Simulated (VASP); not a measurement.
Wanted: the native input for a VASP 6.6.1 run.

```
Task                   : single point
Functional             : r2SCAN
Dispersion             : rVV10
Potentials or basis    : VASP PAW PBE potentials, release 64 (As)
Cutoff                 : 440 eV
k mesh                 : 12 × 12 × 1
Occupations            : gaussian, width 0.04 eV
Spin                   : no spin polarisation
Dipole correction      : yes
Further INCAR settings : ALGO = Normal; EDIFF = 1e-06; NBANDS = 12
```

System: As, a slab with vacuum.

```
CELL_PARAMETERS angstrom
3.61882 0.00000 0.00000
-1.80941 3.13399 0.00000
0.00000 0.00000 22.50000
ATOMIC_POSITIONS crystal
As 0.00000 0.00000 0.60609
As 0.33333 0.66667 0.66637
```

These files were run (other wordings do the same):

POSCAR

```
As
1.0
    3.6188151869      0.0000000000      0.0000000000
   -1.8094075934      3.1339858834      0.0000000000
    0.0000000000      0.0000000000     22.5000000000
As
2
Direct
    0.0000000000      0.0000000000      0.6060913362
    0.3333333333      0.6666666667      0.6663722641
```

INCAR.step1

```
  ALGO = Normal
  DIPOL = 0.5 0.5 0.636
  EDIFF = 1E-5
  ENCUT = 440
  GGA = PE
  GGA_COMPAT = F
  IDIPOL = 3
  ISMEAR = 0
  LASPH = T
  LCHARG = F
  LDIPOL = T
  LREAL = F
  LWAVE = T
  NBANDS = 12
  NELM = 120
  NELMDL = -8
  PREC = Accurate
  SIGMA = 0.04
```

INCAR.step2

```
  ALGO = Normal
  BPARAM = 11.95
  CPARAM = 0.0093
  DIPOL = 0.5 0.5 0.636
  EDIFF = 1E-6
  ENCUT = 440
  GGA_COMPAT = F
  IDIPOL = 3
  ISIF = 2
  ISMEAR = 0
  ISTART = 1
  IVDW_NL = 2
  LASPH = T
  LCHARG = F
  LDIPOL = T
  LMIXTAU = T
  LREAL = F
  LUSE_VDW = T
  LWAVE = F
  METAGGA = R2SCAN
  NBANDS = 12
  NELM = 120
  PREC = Accurate
  SIGMA = 0.04
```

KPOINTS

```
k-points
0
Gamma
  12 12 1
```

Potentials or basis: VASP PAW PBE potentials, release 64 (As).

Command:

```bash
$ cat potpaw_PBE.64/As/POTCAR > POTCAR
$ cp INCAR.step1 INCAR
$ mpirun -np 1 vasp_std > vasp.out
$ cp INCAR.step2 INCAR
$ mpirun -np 1 vasp_std > vasp.out
```

It gave:

| Property | Result |
| --- | --- |
| Largest force | 0.103 eV/Å |
| Band gap on the k mesh | 2.09 eV (least direct gap 2.31 eV) |

Caveat: the PAW data sets were made with another functional, which shifts forces and pressure a little.

Run time: 7 min on 1 thread of Intel Xeon 8481C, with other jobs on the host, peak memory 0.82 GiB.
